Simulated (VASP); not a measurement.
A run of VASP 6.6.1:

INCAR

```
SYSTEM = Ag27Br26
ALGO = Normal
EDIFF = 1E-8
ENCUT = 520
GGA = RE
ISIF = 2
ISMEAR = -1
ISYM = 0
LASPH = .True.
LCHARG = .False.
LEFG = .True.
LREAL = Auto
LUSENCCL = .False.
LWAVE = .False.
NBANDS = 272
NELECT = 478.0
NELM = 60
PREC = Accurate
SIGMA = 0.01
```

File KPOINTS:

```
k-points
0
Gamma
  2 2 2
  0 0 0
```

File POSCAR:

```
Ag27Br26
1.0
    0.0000000000      8.6104500000      8.6104500000
    8.6104500000      0.0000000000      8.6104500000
    8.6104500000      8.6104500000      0.0000000000
Ag Br
27 26
Direct
    0.0000000000      0.0000000000      0.0000000000
    0.0000000000      0.0000000000      0.3333333333
    0.0000000000      0.0000000000      0.6666666667
    0.0000000000      0.3333333333      0.0000000000
    0.0000000000      0.3333333333      0.3333333333
    0.0000000000      0.3333333333      0.6666666667
    0.0000000000      0.6666666667      0.0000000000
    0.0000000000      0.6666666667      0.3333333333
    0.0000000000      0.6666666667      0.6666666667
    0.3333333333      0.0000000000      0.0000000000
    0.3333333333      0.0000000000      0.3333333333
    0.3333333333      0.0000000000      0.6666666667
    0.3333333333      0.3333333333      0.0000000000
    0.3333333333      0.3333333333      0.3333333333
    0.3333333333      0.3333333333      0.6666666667
    0.3333333333      0.6666666667      0.0000000000
    0.3333333333      0.6666666667      0.3333333333
    0.3333333333      0.6666666667      0.6666666667
    0.6666666667      0.0000000000      0.0000000000
    0.6666666667      0.0000000000      0.3333333333
    0.6666666667      0.0000000000      0.6666666667
    0.6666666667      0.3333333333      0.0000000000
    0.6666666667      0.3333333333      0.3333333333
    0.6666666667      0.3333333333      0.6666666667
    0.6666666667      0.6666666667      0.0000000000
    0.6666666667      0.6666666667      0.3333333333
    0.6666666667      0.6666666667      0.6666666667
    0.1666666667      0.1666666667      0.5000000000
    0.1666666667      0.1666666667      0.8333333333
    0.1666666667      0.5000000000      0.1666666667
    0.1666666667      0.5000000000      0.5000000000
    0.1666666667      0.5000000000      0.8333333333
    0.1666666667      0.8333333333      0.1666666667
    0.1666666667      0.8333333333      0.5000000000
    0.1666666667      0.8333333333      0.8333333333
    0.5000000000      0.1666666667      0.1666666667
    0.5000000000      0.1666666667      0.5000000000
    0.5000000000      0.1666666667      0.8333333333
    0.5000000000      0.5000000000      0.1666666667
    0.5000000000      0.5000000000      0.5000000000
    0.5000000000      0.5000000000      0.8333333333
    0.5000000000      0.8333333333      0.1666666667
    0.5000000000      0.8333333333      0.5000000000
    0.5000000000      0.8333333333      0.8333333333
    0.8333333333      0.1666666667      0.1666666667
    0.8333333333      0.1666666667      0.5000000000
    0.8333333333      0.1666666667      0.8333333333
    0.8333333333      0.5000000000      0.1666666667
    0.8333333333      0.5000000000      0.5000000000
    0.8333333333      0.5000000000      0.8333333333
    0.8333333333      0.8333333333      0.1666666667
    0.8333333333      0.8333333333      0.5000000000
    0.8333333333      0.8333333333      0.8333333333
```

Potentials or basis: VASP PAW PBE potentials, release 64 (Ag, Br).

Run with:

```console
$ cat potpaw_PBE.64/Ag/POTCAR potpaw_PBE.64/Br/POTCAR > POTCAR
$ mpirun -np 1 vasp_std > vasp.out
```

Hardware: 1 × NVIDIA H100 80GB with 1 thread of AMD EPYC 7R13 Processor (Zen 3), with other jobs on the host.

Problem. How long does it take, and how much memory?

Solution. Run time: 8.8 min on 1 × NVIDIA H100 80GB with 1 thread of AMD EPYC 7R13 Processor (Zen 3) (shared host), peak memory 3.2 GiB. Counts: scf iterations 21, k points 8.
